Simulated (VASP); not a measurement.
Input of a VASP 6.6.1 run:

The input INCAR:

```
SYSTEM = ZrO2
ALGO     = Normal         ! electronic algorithm
EDIFF    = 1E-7           ! SCF threshold, eV
EDIFFG   = -0.005         ! ionic threshold
ENCUT    = 600            ! plane-wave cutoff, eV
GGA      = CA             ! functional
GGA_COMPAT= .False.      
IBRION   = 2              ! ionic algorithm
ISIF     = 3              ! what is computed and relaxed
ISMEAR   = 0              ! smearing method
LASPH    = .True.         ! aspherical terms in the spheres
LCHARG   = .False.        ! write CHGCAR
LREAL    = .False.        ! projectors in reciprocal space
LWAVE    = .False.        ! write WAVECAR
NELM     = 120            ! most SCF steps
NELMIN   = 4            
NSW      = 70             ! ionic steps
PREC     = Accurate       ! precision mode
SIGMA    = 0.02           ! smearing width, eV
```

Contents of KPOINTS:

```
k-points
0
Gamma
  6 6 6
  0 0 0
```

Contents of POSCAR:

```
ZrO2
1.0
    3.6210708600      0.0000000000      0.0000000000
    0.0000000000      3.6210708600      0.0000000000
    0.0000000000      0.0000000000      5.2824584891
Zr O
2 4
Direct
    0.0000000000      0.0000000000      0.0000000000
    0.5000000000      0.5000000000      0.5000000000
    0.0000000000      0.5000000000      0.1927881303
    0.0000000000      0.5000000000      0.6927881303
    0.5000000000      0.0000000000      0.3072118697
    0.5000000000      0.0000000000      0.8072118697
```

Potentials or basis: VASP PAW LDA potentials, release 64 (Zr_sv, O).

Command:

```sh
$ cat potpaw_LDA.64/Zr_sv/POTCAR potpaw_LDA.64/O/POTCAR > POTCAR
$ mpirun -np 1 vasp_std > vasp.out
```

Question: Predict the relaxed volume.

Answer: 10.79 Å³/atom.

Question: Predict the space group after relaxing (to 0.1 Å).

Answer: P4_2/nmc (No. 137).

Question: Estimate the relaxed cell.

Answer: a = 3.560 Å, b = 3.560 Å, c = 5.110 Å, α = 90.00°, β = 90.00°, γ = 90.00°.

Question: What does it give for the band gap on the k mesh?

Answer: 3.94 eV (least direct gap 4.06 eV).

Final structure:
```yaml
crystal:
  lattice:
    - [3.55976, 0.00000, 0.00000]
    - [0.00000, 3.55976, 0.00000]
    - [0.00000, 0.00000, 5.10994]
  atoms:
    - { symbol: Zr, position: [0.00000, 0.00000, 0.00000] }
    - { symbol: Zr, position: [0.50000, 0.50000, 0.50000] }
    - { symbol: O, position: [0.00000, 0.50000, 0.20830] }
    - { symbol: O, position: [0.00000, 0.50000, 0.70830] }
    - { symbol: O, position: [0.50000, 0.00000, 0.29170] }
    - { symbol: O, position: [0.50000, 0.00000, 0.79170] }
```

A k mesh can miss the band edges. LDA usually gives volumes a few per cent too small.

Timing: the LDA cell relaxation behind this (6 atoms in its input) needed 16 min of wall time on one MPI rank of Intel Xeon 8259CL. The host was shared with other jobs, which can slow a run.
